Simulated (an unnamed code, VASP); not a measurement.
Be: VASP beside the unnamed code

File INCAR:

```
PREC = Accurate ; ENCUT = 520
EDIFF = 1E-6 ; ISMEAR = 0
SIGMA = 0.15 ; LREAL = False
LASPH = True ; NELM = 60
ALGO = Fast ; ISIF = 2
LWAVE = False ; LCHARG = True
GGA = PE ; IVDW = 12
LELF = True ; LVHAR = True
NBANDS = 9
```

The input KPOINTS:

```
regular mesh
0
Gamma
  24 24 12
```

The input POSCAR:

```
Be
1.0
    2.2141966284      0.0000000000      0.0000000000
   -1.1070983142      1.9175505292      0.0000000000
    0.0000000000      0.0000000000      3.5001053904
Be
2
Direct
    0.2882513525      0.6183237424      0.2500000000
    0.7117486475      0.3816762576      0.7500000000
```

Input for the unnamed code:

```yaml
crystal:
  lattice:
    - [2.2141966284, 0.0, 0.0]
    - [-1.1070983142, 1.9175505292, 0.0]
    - [0.0, 0.0, 3.5001053904]
  atoms:
    - { symbol: Be, position: [0.2882513525, 0.6183237424, 0.25] }
    - { symbol: Be, position: [0.7117486475, 0.3816762576, 0.75] }
basis:
  ecutwfc: 520.0
kpoints:
  mp_grid: { grid: [24, 24, 12] }
hamiltonian:
  xc: pbe
  dispersion: d3bj
scf:
  occupations: { method: gaussian, width: 0.15 }
output:
  forces: true
  stress: true
  eigenvalues: true
```

Change from the starting cell: mode 4 frozen in at -0.046 Å and mode 5 at -0.093 Å (largest displacements).

Alike in both runs: task single point; functional PBE; dispersion D3(BJ); k mesh 24 × 24 × 12; occupations gaussian, width 0.15 eV; no spin polarisation.

```csv
,VASP,unnamed code
version,VASP 6.6.1,unnamed code
potentials or method,"VASP PAW PBE potentials, release 64 (Be)","scalar-relativistic, plane waves, PAW"
plane-wave cutoff (eV),520,520
valence electrons in the cell,4,4
```

```tsv
	VASP	unnamed code	unnamed code less VASP
gap on the k mesh at the Fermi level (eV)	none	none	-
pressure (GPa)	1.1	0.9	-0.19
traceless stress, the component that is largest in VASP (GPa)	-6.98	-6.95	+0.039
rms of the force components (eV/Å)	0.445	0.445	0.0000
```

Atom by atom the forces differ by 0.000 eV/Å (rms over components). A gap of «none» marks a metal or a gap that the smearing closes.

Cost of the runs:

|  | VASP | unnamed code |
| --- | --- | --- |
| wall time | not given | 16 s |
| run on | 1 core | 1 thread |
| processor | Intel Xeon 6975P-C (Granite Rapids) | Arm Neoverse V1 |
| launch command | `mpirun -np 1 vasp_std > vasp.out` | `dft run input.yaml --threads 1 --pin off --max-ram 2048MiB --backend cpu --events-out ev --progress --plain --runs-dir out` |

Each time is that of a single run on a host shared with other jobs, which can slow it. A time includes anything else that the run computed. The unnamed code was a development build. These times show the scale of the cost.
